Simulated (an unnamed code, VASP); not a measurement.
One calculation of Pb, two programs

```
CELL_PARAMETERS angstrom
5.60555 0.00000 0.00000
-2.80277 4.85455 0.00000
0.00000 0.00000 3.32885
ATOMIC_POSITIONS crystal
Pb 0.00000 0.00000 0.00000
Pb 0.33333 0.66667 0.50000
Pb 0.66667 0.33333 0.50000
```

Alike in both runs: functional PBEsol; k mesh 12 × 12 × 12; occupations gaussian, width 0.1 eV; no spin polarisation.

The unnamed code relaxed the structure, and its values are those at the end. VASP's run is a single point on that final structure, the one shown.

```csv
,VASP,unnamed code
version,VASP 6.6.1,unnamed code
potentials or method,"VASP PAW PBE potentials, release 64 (Pb_d)","scalar-relativistic, plane waves, PAW"
plane-wave cutoff (eV),520,420
valence electrons in the cell,42,42
```

```tsv
	VASP	unnamed code	unnamed code less VASP
gap on the k mesh at the Fermi level (eV)	none	none	-
pressure (GPa)	-0.1	0.0	+0.07
```

VASP's potentials were made for PBE, not for PBEsol. A gap of «none» marks a metal or a gap that the smearing closes.

Neither program's run includes spin-orbit coupling.

How long it took:

|  | unnamed code | VASP |
| --- | --- | --- |
| wall time | 49 s | not given |
| run on | 1 thread | 1 core |
| processor | Intel Xeon Platinum 8259CL (Skylake/Cascade Lake) | Intel Xeon 8259CL |
| launch command | `dft run input.yaml --threads 1 --pin off --max-ram 2560MiB --backend cpu --events-out ev --progress --plain --runs-dir out` | `mpirun -np 1 vasp_std > vasp.out` |

Each time is that of a single run on a shared host, so it is rough. The unnamed code's time covers its whole relaxation, of 3 steps. The unnamed code was a development build. These times show the scale of the cost.
